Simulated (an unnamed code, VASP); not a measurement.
**TiN in VASP and in the unnamed code**

```
Ti N
1.0
     0.00000    2.08659    2.08659
     2.08659    0.00000    2.08659
     2.08659    2.08659    0.00000
Ti N
1 1
Direct
  0.00000 0.00000 0.00000
  0.50000 0.50000 0.50000
```

Alike in both runs: functional LDA; k mesh 16 × 16 × 16; occupations fermi-dirac, width 0.15 eV; no spin polarisation.

The unnamed code relaxed the structure, and its values are those at the end. VASP's run is a single point on that final structure, the one shown.

```csv
,VASP,unnamed code
version,VASP 6.6.1,unnamed code
potentials or method,"VASP PAW LDA potentials, release 64 (Ti_sv, N), cutoff 600 eV","scalar-relativistic, plane waves, PAW"
valence electrons in the cell,17,17
```

|  | VASP | unnamed code | unnamed code less VASP |
| --- | --- | --- | --- |
| gap on the k mesh at the Fermi level (eV) | none | none | - |
| pressure (GPa) | 1.0 | 0.0 | -0.96 |

LDA's correlation is that of Perdew and Zunger in VASP and of Perdew and Wang (1992) in the unnamed code. A gap of «none» marks a metal or a gap that the smearing closes.

Cost of the runs:

|  | VASP | unnamed code |
| --- | --- | --- |
| wall time | not given | 2.9 s |
| run on | 1 core | 4 threads |
| processor | Intel Xeon 6975P-C | AMD EPYC 7R43 (Zen 3) |
| launch command | `mpirun -np 1 vasp_std > vasp.out` | `dft run input.yaml --threads 4 --pin off --max-ram 10240MiB --backend cpu --events-out ev --progress --plain --runs-dir out` |

Each run was timed once on a host shared with other jobs, which can slow it. The unnamed code's time covers its whole relaxation, of 4 steps. The unnamed code was a development build. These times show the scale of the cost.
